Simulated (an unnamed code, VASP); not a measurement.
## One calculation of ZrN, two programs

File INCAR:

```
SYSTEM = ZrN
ALGO = Normal
EDIFF = 1E-6
ENCUT = 600
GGA = PS
GGA_COMPAT = .False.
ISIF = 2
ISMEAR = -1
LASPH = .True.
LCHARG = .False.
LREAL = .False.
LWAVE = .False.
NBANDS = 16
NELM = 120
PREC = Accurate
SIGMA = 0.01
```

KPOINTS

```
k-points
0
Gamma
  9 9 9
  0 0 0
```

The input POSCAR:

```
ZrN
1.0
    0.0000000000      2.2842300000      2.2613877000
    2.2842300000      0.0000000000      2.2613877000
    2.2842300000      2.2842300000      0.0000000000
Zr N
1 1
Direct
    0.0000000000      0.0000000000      0.0000000000
    0.5000000000      0.5000000000      0.5000000000
```

Input for the unnamed code:

```yaml
crystal:
  lattice:
    - [0.0, 2.28423, 2.2613877]
    - [2.28423, 0.0, 2.2613877]
    - [2.28423, 2.28423, 0.0]
  atoms:
    - { symbol: Zr, position: [0.0, 0.0, 0.0] }
    - { symbol: "N", position: [0.5, 0.5, 0.5] }
kpoints:
  mp_grid: { grid: [9, 9, 9] }
  band_path:
    path:
      - [0.0, 0.0, 0.0]
      - [0.0, 0.5, 0.5]
      - [0.25, 0.75, 0.5]
      - [0.0, 0.5, 0.0]
      - [0.0, 0.0, 0.0]
      - [0.5, 0.5, 0.0]
      - [0.3775380063, 0.6224619937, 0.0]
      - [-0.3775380063, 0.3775380063, 0.0]
      - [0.0, 0.0, 0.0]
    npoints: 5
scf:
  occupations: { method: fermi_dirac, width: 0.01 }
hamiltonian:
  xc: pbesol
  pseudopotentials: { kind: all_electron, lapw: { basis_error: 0.00025 } }
output:
  forces: true
  stress: true
  eigenvalues: true
```

Change from the starting cell: zz strain of -1 %.

Alike in both runs: task single point; functional PBEsol; k mesh 9 × 9 × 9; occupations fermi-dirac, width 0.01 eV; no spin polarisation.

|  | VASP | unnamed code |
| --- | --- | --- |
| version | VASP 6.6.1 | unnamed code |
| potentials or method | VASP PAW PBE potentials, release 64 (Zr_sv, N), cutoff 600 eV | all-electron LAPW, scalar-relativistic |

|  | VASP | unnamed code | unnamed code less VASP |
| --- | --- | --- | --- |
| pressure (GPa) | 0.1 | -0.1 | -0.24 |
| traceless stress, the component that is largest in VASP (GPa) | 2.17 | 2.13 | -0.032 |

VASP's potentials were made for PBE, not for PBEsol. The unnamed code ran all-electron here, and VASP with PAW potentials.

Time and hardware:

- unnamed code: 18 s of wall time on 1 thread of an Arm Neoverse V2, started by `dft run input.yaml --threads 1 --pin off --max-ram 3072MiB --backend cpu --events-out ev --progress --plain --runs-dir out`.

Each run was timed once on a host shared with other jobs, which can slow it. A time includes anything else that the run computed. The unnamed code was a development build. These times show the scale of the cost.
